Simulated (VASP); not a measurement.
A run of VASP 6.6.1 is set up as follows.

File INCAR:

```
SYSTEM = Mo
  PREC = Accurate
  ENCUT = 400
  EDIFF = 1E-8
  ISMEAR = -1
  SIGMA = 0.05
  LREAL = .FALSE.
  LASPH = .TRUE.
  NELM = 120
  ALGO = Normal
  ISIF = 2
  LWAVE = .FALSE.
  LCHARG = .FALSE.
  GGA = PE
  LEFG = .TRUE.
  NBANDS = 21
  GGA_COMPAT = .FALSE.
```

The input KPOINTS:

```
Automatic mesh
0
G
  11 11 11
  0 0 0
```

POSCAR

```
Mo
1.0
    0.0000000000      2.8907199721      2.8907199721
    2.8907199721      0.0000000000      2.8907199721
    2.8907199721      2.8907199721      0.0000000000
Mo
2
Direct
    0.0000000000      0.0000000000      0.0000000000
    0.2500000000      0.2500000000      0.2500000000
```

Potentials or basis: VASP PAW PBE potentials, release 64 (Mo_sv).

Run with:

```sh
$ cat potpaw_PBE.64/Mo_sv/POTCAR > POTCAR
$ mpirun -np 1 vasp_std > vasp.out
```

(1) What does it give for the band gap on the k mesh?

(2) Estimate the pressure.

Results:

(1) zero (bands 14 and 15 overlap by 0.47 eV).

(2) -5.1 GPa.

Caveat: the cell stands under tension.

Cost: the VASP run behind this (2 atoms in its input) took 25 s of wall time on one MPI rank of Intel Xeon 8481C. The host was shared with other jobs, which can slow a run.
